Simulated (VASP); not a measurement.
Here is a VASP 6.6.1 calculation.

Contents of INCAR:

```
  ALGO = Normal
  EDIFF = 1E-6
  ENCUT = 680
  GGA = PS
  GGA_COMPAT = False
  ISIF = 2
  ISMEAR = -1
  LASPH = True
  LCHARG = False
  LREAL = False
  LWAVE = False
  NBANDS = 30
  NELM = 120
  PREC = Accurate
  SIGMA = 0.1
```

The input KPOINTS:

```
k-points
0
Gamma
  11 11 15
```

The input POSCAR:

```
Mn
1.0
    3.6961457634      0.0000000000      0.0000000000
   -1.8480728817      3.2009561272      0.0000000000
    0.0000000000      0.0000000000      2.3200010855
Mn
3
Direct
    0.0000000000      1.0000000000      0.0000000000
    0.3333333333      0.6666666667      0.5000000000
    0.6666666667      0.3333333333      0.5000000000
```

Potentials or basis: VASP PAW PBE potentials, release 64 (Mn_sv).

Command:

```bash
$ cat potpaw_PBE.64/Mn_sv/POTCAR > POTCAR
$ mpirun -np 1 vasp_std > vasp.out
```

(1) What does it give for the band gap on the k mesh?

(2) Estimate the pressure.

## Answers

(1) zero (an odd number of electrons rules out a gap without spin polarisation).

(2) 48.8 GPa.

Caveat: the cell stands under pressure; the PAW data sets were made with another functional, which shifts forces and pressure a little; the run has no spin polarisation.

The PBEsol single point behind this (3 atoms in its input) took 1.8 min of wall time on one MPI rank of Intel Xeon Platinum 8375C (Ice Lake). The host was shared with other jobs.
